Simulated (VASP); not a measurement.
# Ba2LiB6Os (Fm-3m) in VASP: single point with r2SCAN

Aim: the single point of Ba2LiB6Os with r2SCAN.

All numbers are computed with VASP 6.6.1; they aren't measurements. Logs are shortened: lines on timing, memory, paths and dates and some standing lists are left out, and cuts for length are marked.

## Step 1: The cell of the first run

Symmetry: Fm-3m, No. 225, cubic system. Conventional cell: a = 7.961 Å, b = 7.961 Å, c = 7.961 Å, α = 90.00°, β = 90.00°, γ = 90.00°. Within 2.8 Å of Li (site symmetry m-3m) lie 6 B at 2.13 Å. Ba (site symmetry -43m) has 12 B at 2.82 Å and 4 Li at 3.45 Å and 4 Os at 3.45 Å within 3.7 Å. Os (site symmetry m-3m) has 6 B at 1.86 Å within 2.5 Å. B (site symmetry 4mm) has 1 Os at 1.86 Å and 1 Li at 2.13 Å within 2.5 Å.

## Step 2: Single point, r2SCAN

File POSCAR:

```
Ba2LiB6Os
1.0
    0.0000000000      3.9807320000      3.9807320000
    3.9807320000      0.0000000000      3.9807320000
    3.9807320000      3.9807320000      0.0000000000
Li Ba Os B
1 2 1 6
Direct
    0.5000000000      0.5000000000      0.5000000000
    0.2500000000      0.2500000000      0.2500000000
    0.7500000000      0.7500000000      0.7500000000
    0.0000000000      0.0000000000      0.0000000000
    0.7670000000      0.2330000000      0.2330000000
    0.2330000000      0.7670000000      0.2330000000
    0.2330000000      0.7670000000      0.7670000000
    0.7670000000      0.2330000000      0.7670000000
    0.2330000000      0.2330000000      0.7670000000
    0.7670000000      0.7670000000      0.2330000000
```

File INCAR.step1:

```
PREC     = Accurate       # precision mode
ENCUT    = 970            # plane-wave cutoff, eV
ISMEAR   = -1             # smearing method
SIGMA    = 0.15           # smearing width, eV
LREAL    = F              # projectors in reciprocal space
LASPH    = T              # aspherical terms in the spheres
NELM     = 120            # most SCF steps
NBANDS   = 40             # bands
GGA      = PE             # functional
ALGO     = Normal         # electronic algorithm
EDIFF    = 1E-5           # SCF threshold, eV
LWAVE    = T              # write WAVECAR
LCHARG   = F              # write CHGCAR
GGA_COMPAT= F
```

File INCAR.step2:

```
PREC     = Accurate       # precision mode
ENCUT    = 970            # plane-wave cutoff, eV
EDIFF    = 1E-6           # SCF threshold, eV
ISMEAR   = -1             # smearing method
SIGMA    = 0.15           # smearing width, eV
LREAL    = F              # projectors in reciprocal space
LASPH    = T              # aspherical terms in the spheres
NELM     = 120            # most SCF steps
ALGO     = Normal         # electronic algorithm
ISIF     = 2              # what is computed and relaxed
LWAVE    = F              # write WAVECAR
LCHARG   = F              # write CHGCAR
METAGGA  = R2SCAN         # meta-GGA
LMIXTAU  = T            
NBANDS   = 40             # bands
ISTART   = 1            
GGA_COMPAT= F
```

File KPOINTS:

```
Automatic mesh
0
Gamma
  4 4 4
```

Potentials or basis: VASP PAW PBE potentials, release 64 (Li_sv, Ba_sv, Os_sv_GW, B).

Started as:

```bash
cat potpaw_PBE.64/Li_sv/POTCAR potpaw_PBE.64/Ba_sv/POTCAR potpaw_PBE.64/Os_sv_GW/POTCAR potpaw_PBE.64/B/POTCAR > POTCAR
cp INCAR.step1 INCAR
mpirun -np 1 vasp_std > vasp.out
cp INCAR.step2 INCAR
mpirun -np 1 vasp_std > vasp.out
```

OUTCAR:

```text
PREC = Accurate
   ENCUT = 970
   EDIFF = 1E-6
   ISMEAR = -1
   LREAL = F
   LASPH = T
   NELM = 120
   ISIF = 2
   METAGGA = R2SCAN
   ISTART = 1

 ion  position               nearest neighbor table
   1  0.500  0.500  0.500-   5 2.13   6 2.13   7 2.13   8 2.13   9 2.13  10 2.13   2 3.45   3 3.45
                             2 3.45   2 3.45   2 3.45   3 3.45   3 3.45   3 3.45
   2  0.250  0.250  0.250-   5 2.82   8 2.82  10 2.82   6 2.82   7 2.82  10 2.82   7 2.82   8 2.82
                             9 2.82   5 2.82   6 2.82   9 2.82   4 3.45   1 3.45   4 3.45   4 3.45
   3  0.750  0.750  0.750-   7 2.82   8 2.82  10 2.82   5 2.82   6 2.82  10 2.82   5 2.82   8 2.82
                             9 2.82   6 2.82   7 2.82   9 2.82   1 3.45   4 3.45   1 3.45   1 3.45
   4  0.000  0.000  0.000-   5 1.86   6 1.86   7 1.86   8 1.86   9 1.86  10 1.86   2 3.45   3 3.45
                             3 3.45   3 3.45   3 3.45   2 3.45   2 3.45   2 3.45
   5  0.767  0.233  0.233-   4 1.86   1 2.13   3 2.82   2 2.82   3 2.82   2 2.82
   6  0.233  0.767  0.233-   4 1.86   1 2.13   3 2.82   2 2.82   3 2.82   2 2.82
   7  0.233  0.767  0.767-   4 1.86   1 2.13   3 2.82   3 2.82   2 2.82   2 2.82
   8  0.767  0.233  0.767-   4 1.86   1 2.13   3 2.82   3 2.82   2 2.82   2 2.82
   9  0.233  0.233  0.767-   4 1.86   1 2.13   3 2.82   2 2.82   3 2.82   2 2.82
  10  0.767  0.767  0.233-   4 1.86   1 2.13   3 2.82   3 2.82   2 2.82   2 2.82

  LATTYP: Found a face centered cubic cell.
 ALAT       =     7.9614640000

  Lattice vectors:

 A1 = (   0.0000000000,   3.9807320000,   3.9807320000)
 A2 = (   3.9807320000,   0.0000000000,   3.9807320000)
 A3 = (   3.9807320000,   3.9807320000,   0.0000000000)

Analysis of symmetry for initial positions (statically):
=====================================================================
 Subroutine PRICEL returns:
 Original cell was already a primitive cell.

 Routine SETGRP: Setting up the symmetry group for a
 face centered cubic supercell.

 Subroutine GETGRP returns: Found 48 space group operations
 (whereof 48 operations were pure point group operations)
 out of a pool of 48 trial point group operations.

The static configuration has the point symmetry O_h .

Analysis of symmetry for dynamics (positions and initial velocities):
=====================================================================
 Subroutine PRICEL returns:
 Original cell was already a primitive cell.

 Routine SETGRP: Setting up the symmetry group for a
 face centered cubic supercell.

[... 112 lines left out ...]
   TEBEG  =    0.0;   TEEND  =   0.0 temperature during run
   PSTRESS=    0.0 pullay stress
   NELECT =      57.0000    total number of electrons
   NUPDOWN=      -1.0000    fix difference up-down
   EMIN   =  10.00;   EMAX   =-10.00  energy-range for DOS
   EFERMI =   0.00;   METHOD = LEGACY
   ISMEAR =    -1;   SIGMA  =   0.15  broadening in eV -4-tet -1-fermi 0-gaus
   EFERMI_NEDOS =   21; number of points for ismear=-14 and -15
   IALGO  =     38    algorithm
   IMIX   =      4    mixing-type and parameters
     AMIX     =   0.40;   BMIX     =  1.00
     AMIX_MAG =   1.60;   BMIX_MAG =  1.00
  volume/ion in A,a.u.               =      12.62        85.14
  Fermi-wavevector in a.u.,A,eV,Ry     =   1.256204  2.373881 21.470654  1.578049
  Thomas-Fermi vector in A             =   2.389923
   LORBIT       =      0    0 simple, 1 ext, 2 COOP (PROOUT), +10 PAW based schemes
   METAGGA = R2SCAN    functional components
   LHFCALC =     F    Hartree Fock is set to
   AEXX    =    0.0000 exact exchange contribution
   IVDW    =     0    specifies the selected vdW correction
   LEPSILON=     F    determine dielectric tensor
   LRPA    =     F    only Hartree local field effects (RPA)
 non-spin polarized calculation
  energy-cutoff  :      970.00
  volume of cell :      126.16
 maximum number of plane-waves:      8694
 NGX is ok and might be reduce to    60

 number of electron      57.0000001 magnetization

 Free energy of the ion-electron system (eV)
  ---------------------------------------------------
  ext. energy  EPLUGINS =         0.00000000
  ---------------------------------------------------
  free energy    TOTEN  =      -138.18524737 eV

  energy without entropy =     -137.87572627  energy(sigma->0) =     -138.03048682

 E-fermi :   6.0657     XC(G=0): -12.0055

 val. band max:        6.0133194340   @ k =   0.2500   0.2500   0.0000
 cond. band min:       6.0857142123   @ k =   0.2500   0.2500   0.0000
 fundamental gap:      0.0723947782
 Fermi energy:         6.0656613698

 k-point     1 :       0.0000    0.0000    0.0000
  band No.  band energies     occupation
      1     -83.4018      2.00000
      2     -42.5451      2.00000
      3     -42.5451      2.00000
      4     -42.5451      2.00000
      5     -39.5272      2.00000
      6     -21.5214      2.00000
[... 333 lines left out ...]
     39       9.4230      0.00000
     40       9.6070      0.00000

------------------------ aborting loop because EDIFF is reached ----------------------------------------

  FORCE on cell =-STRESS in cart. coord.  units (eV):
  Direction    XX          YY          ZZ          XY          YZ          ZX
  --------------------------------------------------------------------------------------
  -------------------------------------------------------------------------------------
  Total       38.2935172     38.2935172     38.2935172      0.0000000     -0.0000000      0.0000000
  in kB      486.3142823    486.3142823    486.3142823      0.0000000     -0.0000000      0.0000000
  external PRESSURE =     486.3142823 kB  Pullay stress =       0.0000000 kB

 VOLUME and BASIS-vectors are now :
 -----------------------------------------------------------------------------
  energy-cutoff  :      970.00
  volume of cell :      126.16
      direct lattice vectors                 reciprocal lattice vectors
     0.000000000  3.980732000  3.980732000    -0.125605039  0.125605039  0.125605039
     3.980732000  0.000000000  3.980732000     0.125605039 -0.125605039  0.125605039
     3.980732000  3.980732000  0.000000000     0.125605039  0.125605039 -0.125605039

 POSITION                                       TOTAL-FORCE (eV/Angst)
 -----------------------------------------------------------------------------------
      3.98073      3.98073      3.98073         0.000000      0.000000     -0.000000
      1.99037      1.99037      1.99037         0.000000      0.000000      0.000000
      5.97110      5.97110      5.97110         0.000000     -0.000000     -0.000000
      0.00000      0.00000      0.00000         0.000000      0.000000      0.000000
      1.85502      3.98073      3.98073         5.077450      0.000000      0.000000
      3.98073      1.85502      3.98073         0.000000      5.077450      0.000000
      6.10644      3.98073      3.98073        -5.077450      0.000000      0.000000
      3.98073      6.10644      3.98073         0.000000     -5.077450      0.000000
      3.98073      3.98073      1.85502         0.000000      0.000000      5.077450
      3.98073      3.98073      6.10644         0.000000      0.000000     -5.077450
 -----------------------------------------------------------------------------------
    total drift:                                0.000000      0.000000      0.000000

  FREE ENERGIE OF THE ION-ELECTRON SYSTEM (eV)
  ---------------------------------------------------
  free  energy   TOTEN  =      -138.1852473700 eV

  energy  without entropy=     -137.8757262729  energy(sigma->0) =     -138.03048682
```

It took 7 min on 1 thread of Intel Xeon Platinum 8488C (Sapphire Rapids), shared host; peak memory 0.62 GiB.

What came out:

| Property | Result |
| --- | --- |
| Free energy | -138.1852 eV |
| Pressure | 48.6 GPa |
| Largest force | 5.077 eV/Å |
| Band gap on the k mesh | zero (an odd number of electrons rules out a gap without spin polarisation) |

Forces in eV/Å, atoms in the order of the input:
```
Li   0.000  0.000  0.000
Ba   0.000  0.000  0.000
Ba   0.000  0.000  0.000
Os   0.000  0.000  0.000
B    5.077  0.000  0.000
B    0.000  5.077  0.000
B   -5.077  0.000  0.000
B    0.000 -5.077  0.000
B    0.000  0.000  5.077
B    0.000  0.000 -5.077
```

Caveat: the cell stands under pressure; the PAW data sets were made with another functional, which shifts forces and pressure a little; spin-orbit coupling is left out, which moves the levels of the heavy elements; an odd number of electrons without spin polarisation forces a metal; a magnetic or distorted state may lie lower.

The gap in the log of VASP goes by the Fermi energy; the results here count the filled bands.